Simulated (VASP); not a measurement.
## Cu: relaxation of cell and atoms with PBEsol

Crystal: Cu.

```
Cu
1.0
     3.56526    0.00000    0.00000
     0.00000    3.56526    0.00000
     0.00000    0.00000    3.56526
Cu
4
Direct
  0.00000 0.00000 0.00000
  0.00000 0.50000 0.50000
  0.50000 0.00000 0.50000
  0.50000 0.50000 0.00000
```

| Item | Value |
| --- | --- |
| Program | VASP 6.6.1 |
| Task | relaxation of cell and atoms |
| Functional | PBEsol |
| Potentials or basis | VASP PAW PBE potentials, release 64 (Cu) |
| Cutoff | 600 eV |
| k mesh | 6 × 6 × 6 |
| Occupations | fermi-dirac, width 0.1 eV |
| Spin | no spin polarisation |
| Dipole correction | no |
| Further INCAR settings | ALGO = Normal; EDIFF = 1e-07; IBRION = 2; EDIFFG = -0.03; NSW = 80; ISIF = 3 |

```
Relaxed volume                        : 11.38 Å³/atom
Relaxed cell                          : a = 3.571 Å, b = 3.571 Å, c = 3.571 Å, α = 90.00°, β = 90.00°, γ = 90.00°
Space group after relaxing (to 0.1 Å) : Fm-3m (No. 225)
Energy gained by relaxing             : 0.1 meV/atom
Ionic steps                           : 3
Pressure after relaxing               : 0.0 GPa
Band gap on the k mesh                : zero (bands 22 and 23 overlap by 2.58 eV)
```

Step by step:
```
step  energy change (eV)  largest force (eV/Å)  pressure (GPa)  volume (Å³)
   1              0.0000                0.0000            0.79        45.32
   2             -0.0003                0.0000           -0.52        45.68
   3             -0.0005                0.0000            0.00        45.54
```

Final structure:
```
CELL_PARAMETERS angstrom
3.57095 0.00000 0.00000
0.00000 3.57095 0.00000
0.00000 0.00000 3.57095
ATOMIC_POSITIONS crystal
Cu 0.00000 0.00000 0.00000
Cu 0.00000 0.50000 0.50000
Cu 0.50000 0.00000 0.50000
Cu 0.50000 0.50000 0.00000
```

Levels at points of the mesh, in eV from the Fermi level:
```
           k point  band 20  band 21  band 22  band 23  band 24  band 25
(0.00, 0.00, 0.00)    -1.52    -1.52     1.41     1.41     1.41     7.34
(0.50, 0.00, 0.00)    -1.99    -1.52    -1.52     6.30     6.30     6.30
(0.50, 0.50, 0.00)    -2.28    -0.31    -0.31    -0.31    -0.31     9.90
(0.50, 0.50, 0.50)    -1.67    -1.16    -1.16    -1.16    -1.16     3.91
```

It took 35 s on 1 thread of Intel Xeon 8481C (shared host), peak memory 0.17 GiB.

Caveat: the PAW data sets were made with another functional, which shifts forces and pressure a little.
